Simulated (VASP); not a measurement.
# Mo6CO in VASP: further runs

The runs below take Mo6CO through single point, with PBE.

All numbers are computed with VASP 6.6.1; they aren't measurements. Logs are shortened: lines on timing, memory, paths and dates and some standing lists are left out, and cuts for length are marked.

### 1 The cell of the first run

The cell holds a slab with vacuum, 8 atoms: a = 4.470 Å, b = 4.470 Å, c = 22.260 Å, α = 90.00°, β = 90.00°, γ = 120.00°.

### 2 Single point, PBE

Contents of INCAR:

```
SYSTEM = Mo6CO
PREC = Accurate
ENCUT = 1000
EDIFF = 1E-6
ISMEAR = 0
SIGMA = 0.1
LREAL = .False.
LASPH = .True.
NELM = 120
ALGO = Normal
ISIF = 2
LWAVE = .False.
LCHARG = .False.
LDIPOL = .True.
IDIPOL = 3
DIPOL = 0.5 0.5 0.332
GGA = PE
NBANDS = 57
GGA_COMPAT = .False.
NELMDL = -8
```

Contents of KPOINTS:

```
Automatic mesh
0
Gamma
  6 6 1
  0 0 0
```

Contents of POSCAR:

```
Mo6CO
1.0
    4.4695765303      0.0000000000      0.0000000000
   -2.2347882651      3.8707668194      0.0000000000
    0.0000000000      0.0000000000     22.2595667262
Mo C O
6 1 1
Direct
    0.6666666667      0.3333333333      0.1796980170
    0.3333333333      0.6666666667      0.2206848206
    0.0000000000      0.0000000000      0.2616716241
    0.6666666667      0.3333333333      0.2990464568
    0.3333333333      0.6666666667      0.3355219825
    0.0000000000      0.0000000000      0.3710569405
    0.1666666667      0.3333333333      0.4752817904
    0.2726203322      0.5452406645      0.5121308394
```

Potentials or basis: VASP PAW PBE potentials, release 64 (Mo_sv, C_h, O_h).

The run is started by

```bash
cat potpaw_PBE.64/Mo_sv/POTCAR potpaw_PBE.64/C_h/POTCAR potpaw_PBE.64/O_h/POTCAR > POTCAR
mpirun -np 1 vasp_std > vasp.out
```

OUTCAR:

```text
SYSTEM = Mo6CO
   PREC = Accurate
   ENCUT = 1000
   EDIFF = 1E-6
   ISMEAR = 0
   LREAL = .False.
   LASPH = .True.
   NELM = 120
   ISIF = 2
   GGA = PE
   NELMDL = -8

 ion  position               nearest neighbor table
   1  0.667  0.333  0.180-   4 2.66   2 2.74   2 2.74   2 2.74   3 3.16   3 3.16   3 3.16
   2  0.333  0.667  0.221-   5 2.56   3 2.74   3 2.74   3 2.74   1 2.74   1 2.74   1 2.74   4 3.11
                             4 3.11   4 3.11
   3  0.000  0.000  0.262-   6 2.43   4 2.71   4 2.71   4 2.71   2 2.74   2 2.74   2 2.74   5 3.06
                             5 3.06   5 3.06   1 3.16   1 3.16   1 3.16
   4  0.667  0.333  0.299-   1 2.66   5 2.71   5 2.71   5 2.71   3 2.71   3 2.71   3 2.71   6 3.04
                             6 3.04   6 3.04   2 3.11   2 3.11   2 3.11
   5  0.333  0.667  0.336-   2 2.56   6 2.70   6 2.70   6 2.70   4 2.71   4 2.71   4 2.71   3 3.06
                             3 3.06   3 3.06
   6  0.000  0.000  0.371-   3 2.43   5 2.70   5 2.70   5 2.70   4 3.04   4 3.04   4 3.04
   7  0.167  0.333  0.475-   8 1.16
   8  0.273  0.545  0.512-   7 1.16

  LATTYP: Found a hexagonal cell.
 ALAT       =     4.4695765303
 C/A-ratio  =     4.9802406504

  Lattice vectors:

 A1 = (   4.4695765303,   0.0000000000,   0.0000000000)
 A2 = (  -2.2347882651,   3.8707668194,   0.0000000000)
 A3 = (   0.0000000000,   0.0000000000,  22.2595667262)

Analysis of symmetry for initial positions (statically):
=====================================================================
 Subroutine PRICEL returns:
 Original cell was already a primitive cell.

 Routine SETGRP: Setting up the symmetry group for a
 hexagonal supercell.

 Subroutine GETGRP returns: Found  2 space group operations
 (whereof  2 operations were pure point group operations)
 out of a pool of 24 trial point group operations.

The static configuration has the point symmetry C_1h.

Analysis of symmetry for dynamics (positions and initial velocities):
=====================================================================
 Subroutine PRICEL returns:
 Original cell was already a primitive cell.

 Routine SETGRP: Setting up the symmetry group for a
 hexagonal supercell.

 Subroutine GETGRP returns: Found  2 space group operations
 (whereof  2 operations were pure point group operations)
 out of a pool of 24 trial point group operations.

The dynamic configuration has the point symmetry C_1h.

 Subroutine INISYM returns: Found  2 space group operations
 (whereof  2 operations are pure point group operations),
 and found     1 'primitive' translations

----------------------------------------------------------------------------------------

                                     Primitive cell

  volume of cell :     385.1058

  direct lattice vectors                    reciprocal lattice vectors
     4.469576530  0.000000000  0.000000000     0.223734842  0.129173371  0.000000000
    -2.234788265  3.870766819  0.000000000     0.000000000  0.258346743  0.000000000
     0.000000000  0.000000000 22.259566726     0.000000000  0.000000000  0.044924504

  length of vectors
     4.469576530  4.469576530 22.259566726     0.258346743  0.258346743  0.044924504

  position of ions in fractional coordinates (direct lattice)
     0.666666667  0.333333333  0.179698017
     0.333333333  0.666666667  0.220684821
     0.000000000  0.000000000  0.261671624
     0.666666667  0.333333333  0.299046457
     0.333333333  0.666666667  0.335521982
     0.000000000  0.000000000  0.371056940
     0.166666667  0.333333333  0.475281790
     0.272620332  0.545240664  0.512130839

  ion indices of the primitive-cell ions
   primitive index   ion index
                 1           1
                 2           2
                 3           3
                 4           4
                 5           5
                 6           6
                 7           7
                 8           8

----------------------------------------------------------------------------------------

 KPOINTS: Automatic mesh

Automatic generation of k-mesh.
 Grid dimensions read from file:
 generate k-points for:    6    6    1

 Generating k-lattice:

  Cartesian coordinates                     Fractional coordinates (reciprocal lattice)
     0.037289140  0.021528895  0.000000000     0.166666667  0.000000000  0.000000000
     0.000000000  0.043057790  0.000000000     0.000000000  0.166666667  0.000000000
     0.000000000  0.000000000  0.044924504     0.000000000  0.000000000  1.000000000

  Length of vectors
     0.043057790  0.043057790  0.044924504

  Shift w.r.t. Gamma in fractional coordinates (k-lattice)
     0.000000000  0.000000000  0.000000000

 Subroutine IBZKPT returns following result:
 ===========================================

 Found     13 irreducible k-points:

 Following reciprocal coordinates:
            Coordinates               Weight
  0.000000  0.000000  0.000000      1.000000
  0.166667  0.000000  0.000000      4.000000
  0.000000  0.166667  0.000000      2.000000
  0.333333  0.000000  0.000000      4.000000
  0.000000  0.333333  0.000000      2.000000
  0.500000  0.000000  0.000000      2.000000
  0.000000  0.500000  0.000000      1.000000
  0.166667  0.166667  0.000000      4.000000
 -0.333333  0.166667  0.000000      2.000000
  0.333333  0.166667  0.000000      4.000000
 -0.166667  0.500000  0.000000      4.000000
  0.500000  0.333333  0.000000      4.000000
  0.333333  0.333333  0.000000      2.000000
   k-points           NKPTS =     13   k-points in BZ     NKDIM =     13   number of bands    NBANDS=     57
   number of dos      NEDOS =    301   number of ions     NIONS =      8
   total plane-waves  NPLWV = 552960
   dimension x,y,z NGX =    48 NGY =   48 NGZ =  240
   dimension x,y,z NGXF=    96 NGYF=   96 NGZF=  480
   ions per type =               6   1   1
   NGX,Y,Z   is equivalent  to a cutoff of  17.85, 17.85, 17.92 a.u.
   NGXF,Y,Z  is equivalent  to a cutoff of  35.71, 35.71, 35.85 a.u.
 SYSTEM =  Mo6CO
   PREC   = accura    normal or accurate (medium, high low for compatibility)
   ISTART =      0    job   : 0-new  1-cont  2-samecut
   ICHARG =      2    charge: 1-file 2-atom 10-const
   ISPIN  =      1    spin polarized calculation?
   LNONCOLLINEAR =      F non collinear calculations
   LSORBIT =      F    spin-orbit coupling
   LASPH  =      T    aspherical Exc in radial PAW
   ENCUT  = 1000.0 eV  73.50 Ry    8.57 a.u.  11.52 11.52 57.39*2*pi/ulx,y,z
   NELM   =    120;   NELMIN=  2; NELMDL= -8     # of ELM steps
   EDIFF  = 0.1E-05   stopping-criterion for ELM
   LREAL  =      F    real-space projection
   EDIFFG = 0.1E-04   stopping-criterion for IOM
   NSW    =      0    number of steps for IOM
   IBRION =     -1    ionic relax: 0-MD 1-quasi-New 2-CG
   NFREE  =      0    steps in history (QN), initial steepest desc. (CG)
   ISIF   =      2    stress and relaxation
   ISYM   =      2    0-nonsym 1-usesym 2-fastsym
   POTIM  = 0.5000    time-step for ionic-motion
   TEBEG  =    0.0;   TEEND  =   0.0 temperature during run
   PSTRESS=    0.0 pullay stress
   NELECT =      94.0000    total number of electrons
   NUPDOWN=      -1.0000    fix difference up-down
   EMIN   =  10.00;   EMAX   =-10.00  energy-range for DOS
   EFERMI =   0.00;   METHOD = LEGACY
   ISMEAR =     0;   SIGMA  =   0.10  broadening in eV -4-tet -1-fermi 0-gaus
   EFERMI_NEDOS =   21; number of points for ismear=-14 and -15
   IALGO  =     38    algorithm
   IMIX   =      4    mixing-type and parameters
     AMIX     =   0.40;   BMIX     =  1.00
     AMIX_MAG =   1.60;   BMIX_MAG =  1.00
  volume/ion in A,a.u.               =      48.14       324.85
  Fermi-wavevector in a.u.,A,eV,Ry     =   1.023114  1.933405 14.242069  1.046763
  Thomas-Fermi vector in A             =   2.156830
   LORBIT       =      0    0 simple, 1 ext, 2 COOP (PROOUT), +10 PAW based schemes
   GGA     = PE    functional components
   LHFCALC =     F    Hartree Fock is set to
   AEXX    =    0.0000 exact exchange contribution
   IVDW    =     0    specifies the selected vdW correction
   LEPSILON=     F    determine dielectric tensor
   LRPA    =     F    only Hartree local field effects (RPA)
 non-spin polarized calculation
 Gauss-broadening in eV      SIGMA  =   0.10
  energy-cutoff  :     1000.00
  volume of cell :      385.11
 maximum number of plane-waves:     27697
 NGX is ok and might be reduce to    48

 dipolmoment           0.000000      0.000000     -0.003152 electrons x Angstroem

 number of electron      93.9999999 magnetization

 dipolmoment           0.000000      0.000000      0.080704 electrons x Angstroem

 Free energy of the ion-electron system (eV)
  ---------------------------------------------------
  ext. energy  EPLUGINS =         0.00000000
  ---------------------------------------------------
  free energy    TOTEN  =       -74.23142454 eV

  energy without entropy =      -74.18502051  energy(sigma->0) =      -74.20822252

 E-fermi :   0.6051     XC(G=0):  -4.9028

 val. band max:        0.5933550594   @ k =  -0.3333   0.1667   0.0000
 cond. band min:       0.6215222161   @ k =   0.0000   0.5000   0.0000
 fundamental gap:      0.0281671567
 Fermi energy:         0.6051421023

 k-point     1 :       0.0000    0.0000    0.0000
  band No.  band energies     occupation
      1     -60.5406      2.00000
      2     -60.3049      2.00000
      3     -60.2618      2.00000
      4     -60.2492      2.00000
      5     -60.0994      2.00000
      6     -60.0491      2.00000
[... 49 lines left out ...]
     56       2.6367      0.00000
     57       2.6787      0.00000

 k-point     2 :       0.1667    0.0000    0.0000
  band No.  band energies     occupation
      1     -60.5191      2.00000
      2     -60.3048      2.00000
      3     -60.2649      2.00000
      4     -60.2521      2.00000
      5     -60.1039      2.00000
      6     -60.0612      2.00000
[... 49 lines left out ...]
     56       2.6161      0.00000
     57       2.7181      0.00000

 k-point     3 :       0.0000    0.1667    0.0000
  band No.  band energies     occupation
      1     -60.5191      2.00000
      2     -60.3048      2.00000
      3     -60.2649      2.00000
      4     -60.2521      2.00000
      5     -60.1039      2.00000
      6     -60.0612      2.00000
[... 534 lines left out ...]
      1     -60.4171      2.00000
      2     -60.3463      2.00000
      3     -60.2997      2.00000
      4     -60.2213      2.00000
      5     -60.1179      2.00000
      6     -60.1069      2.00000
[... 49 lines left out ...]
     56       2.3653      0.00000
     57       2.4841      0.00000

 k-point    13 :       0.3333    0.3333    0.0000
  band No.  band energies     occupation
      1     -60.3790      2.00000
      2     -60.3527      2.00000
      3     -60.3290      2.00000
      4     -60.2112      2.00000
      5     -60.1214      2.00000
      6     -60.1165      2.00000
[... 49 lines left out ...]
     56       2.2112      0.00000
     57       2.2757      0.00000

------------------------ aborting loop because EDIFF is reached ----------------------------------------

 vacuum level on the upper side and lower side of the slab       (xc-potential included)         0.256        -0.575

  FORCE on cell =-STRESS in cart. coord.  units (eV):
  Direction    XX          YY          ZZ          XY          YZ          ZX
  --------------------------------------------------------------------------------------
  -------------------------------------------------------------------------------------
  Total       -5.1635159     -6.6922516     -3.4631318     -0.0000000     -2.1451593     -0.0000000
  in kB      -21.4820642    -27.8421488    -14.4078610     -0.0000000     -8.9246262     -0.0000000
  external PRESSURE =     -21.2440247 kB  Pullay stress =       0.0000000 kB

 VOLUME and BASIS-vectors are now :
 -----------------------------------------------------------------------------
  energy-cutoff  :     1000.00
  volume of cell :      385.11
      direct lattice vectors                 reciprocal lattice vectors
     4.469576530  0.000000000  0.000000000     0.223734842  0.129173371  0.000000000
    -2.234788265  3.870766819  0.000000000     0.000000000  0.258346743  0.000000000
     0.000000000  0.000000000 22.259566726     0.000000000  0.000000000  0.044924504

 POSITION                                       TOTAL-FORCE (eV/Angst)
 -----------------------------------------------------------------------------------
      2.23479      1.29026      4.00000        -0.000000     -0.032916      1.437180
     -0.00000      2.58051      4.91235         0.000000      0.007329     -0.132920
      0.00000      0.00000      5.82470         0.000000      0.036712     -1.883990
      2.23479      1.29026      6.65664         0.000000      0.097104     -0.435018
     -0.00000      2.58051      7.46857         0.000000      0.084343      0.260836
      0.00000      0.00000      8.25957         0.000000      0.211653      1.681452
      0.00000      1.29026     10.57957         0.000000      0.829436     -0.069902
     -0.00000      2.11050     11.39981        -0.000000     -1.233661     -0.857638
 -----------------------------------------------------------------------------------
    total drift:                               -0.000000     -0.000625     -0.000798

  FREE ENERGIE OF THE ION-ELECTRON SYSTEM (eV)
  ---------------------------------------------------
  free  energy   TOTEN  =       -74.2314245415 eV

  energy  without entropy=      -74.1850205065  energy(sigma->0) =      -74.20822252

 vacuum level on the upper side and lower side of the slab         4.782         3.936
```

Wall time 39 min (1 thread of Intel Xeon Platinum 8559C (Emerald Rapids), shared host); peak memory 1.4 GiB.

What came out:

- Free energy: -74.2314 eV
- Largest force: 1.884 eV/Å
- Band gap on the k mesh: zero (filled and empty bands touch)

Forces in eV/Å, atoms in the order of the input:
```
Mo   0.000 -0.033  1.437
Mo   0.000  0.007 -0.133
Mo   0.000  0.037 -1.884
Mo   0.000  0.097 -0.435
Mo   0.000  0.084  0.261
Mo   0.000  0.212  1.681
C    0.000  0.829 -0.070
O    0.000 -1.234 -0.858
```

(Part 1 of 2 ends here.)

The gap in the log of VASP goes by the Fermi energy; the results here count the filled bands.